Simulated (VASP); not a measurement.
Input of a VASP 6.6.1 run:

Contents of INCAR:

```
SYSTEM = H2C18O
  ALGO = Normal
  EDIFF = 1E-6
  ENCUT = 1000
  GGA = CA
  GGA_COMPAT = .FALSE.
  ISIF = 2
  ISMEAR = 0
  LASPH = .TRUE.
  LCHARG = .FALSE.
  LREAL = Auto
  LWAVE = .FALSE.
  NBANDS = 56
  NELM = 120
  NELMDL = -8
  PREC = Accurate
  SIGMA = 0.05
```

KPOINTS

```
k-points
0
G
  2 2 1
  0 0 0
```

POSCAR

```
H2C18O
1.0
    7.3980000000      0.0000000000      0.0000000000
   -3.6990000000      6.4068560000      0.0000000000
    0.0000000000      0.0000000000     13.0000000000
C O H
18 1 2
Direct
    0.0007246546      0.0116198959      0.0707290000
    0.2235765752      0.1228933505      0.0671390000
    0.0028445069      0.3446909061      0.0720153077
    0.2230476324      0.4549044024      0.0695019231
    0.0002008572      0.6763698138      0.0708640769
    0.2242123391      0.7884906419      0.0672932308
    0.3358717331      0.0112719874      0.0655369231
    0.5556659702      0.1210234786      0.0651777692
    0.3339138607      0.3425279107      0.0650920769
    0.5582218885      0.4547049286      0.0638970000
    0.3347265911      0.6794034391      0.0652067692
    0.5576075752      0.7909483216      0.0639760769
    0.6672047902      0.0099491857      0.0661514615
    0.8912583553      0.1218678865      0.0705731538
    0.6678600136      0.3449395460      0.0663996154
    0.8908995988      0.4566475351      0.0707482308
    0.6692852421      0.6781582105      0.0675790000
    0.8885680390      0.7876218851      0.0709944615
    0.5167331745      0.6136404502      0.2483173077
    0.3908497874      0.5353838138      0.2048793846
    0.5810327981      0.5270185564      0.2521592308
```

Potentials or basis: VASP PAW LDA potentials, release 64 (C_h, O_h, H_h).

Command:

```sh
$ cat potpaw_LDA.64/C_h/POTCAR potpaw_LDA.64/O_h/POTCAR potpaw_LDA.64/H_h/POTCAR > POTCAR
$ mpirun -np 1 vasp_std > vasp.out
```

(1) Estimate the largest force.

(2) What does it give for the band gap on the k mesh?

## Answers

(1) 0.818 eV/Å.

(2) 0.19 eV.

Caveat: the k points lie up to 0.49 Å⁻¹ apart; there is no dipole correction, which matters where the two faces differ.

Timing: the LDA single point behind this (21 atoms in its input) took 19 min (wall time) on one MPI rank of AMD EPYC 7R43 (Zen 3). The host was shared with other jobs, which can slow a run.
